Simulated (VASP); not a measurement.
## LiFeN: single point with PBE+U

LiFeN:

```
Li Fe N
1.0
     3.10060    0.00000    0.00000
    -1.55030    2.68520    0.00000
     0.00000    0.00000    4.14534
Li Fe N
1 1 1
Direct
  0.33333 0.66667 0.00000
  0.66667 0.33333 0.50000
  0.33333 0.66667 0.50000
```

- Program: VASP 6.6.1
- Task: single point
- Functional: PBE
- Potentials or basis: VASP PAW PBE potentials, release 64 (Li_sv, Fe, N)
- Cutoff: 750 eV
- k mesh: 3 × 3 × 1
- Occupations: methfessel-paxton, width 0.0094 eV
- Spin: collinear spin, ferromagnetic start
- Starting moments: [0.0, 0.45, 0.0] μB
- Hubbard terms: Fe d U = 4.8 eV
- Dipole correction: no
- Further INCAR settings: ALGO = Normal; EDIFF = 1e-06; NBANDS = 19

| Property | Result |
| --- | --- |
| Pressure | 16.2 GPa |
| Net moment | 3.55 μB per cell |
| Site moments | Li -0.00; Fe +3.43; N +0.13 μB |
| Valence electrons inside the program's atomic spheres | Li 2.10; Fe 7.62; N 3.79 |

Stress tensor (GPa, compression positive):
```
 35.04   0.00   0.00
  0.00  35.04   0.00
  0.00   0.00 -21.47
```

Levels at points of the mesh, in eV from the Fermi level:
Spin up:
| k point | band 6 | band 7 | band 8 | band 9 | band 10 | band 11 | band 12 | band 13 | band 14 | band 15 |
| --- | --- | --- | --- | --- | --- | --- | --- | --- | --- | --- |
| (0.00, 0.00, 0.00) | -5.35 | -4.74 | -4.31 | 1.17 | 2.24 | 2.24 | 8.52 | 9.29 | 13.23 | 13.23 |
Spin down:
| k point | band 4 | band 5 | band 6 | band 7 | band 8 | band 9 |
| --- | --- | --- | --- | --- | --- | --- |
| (0.00, 0.00, 0.00) | -4.51 | -3.88 | -3.13 | 2.12 | 2.82 | 2.82 |

Eigenvalues of the final occupation matrices:
```
    site  spin  trace               eigenvalues
site 2 d     1   4.83  0.86 0.99 0.99 1.00 1.00
site 2 d     2   1.56  0.07 0.07 0.35 0.35 0.72
```

Wall time 22 s on 1 thread of Intel(R) Xeon(R) Processor (Emerald Rapids), with other jobs on the host, peak memory 0.2 GiB.

Caveat: the k points lie up to 1.52 Å⁻¹ apart, too coarse for converged energies, forces and pressures; a cell with one magnetic atom can't hold antiferromagnetic order, which such compounds often take. The state reached can hang on the start; a lower one may exist.
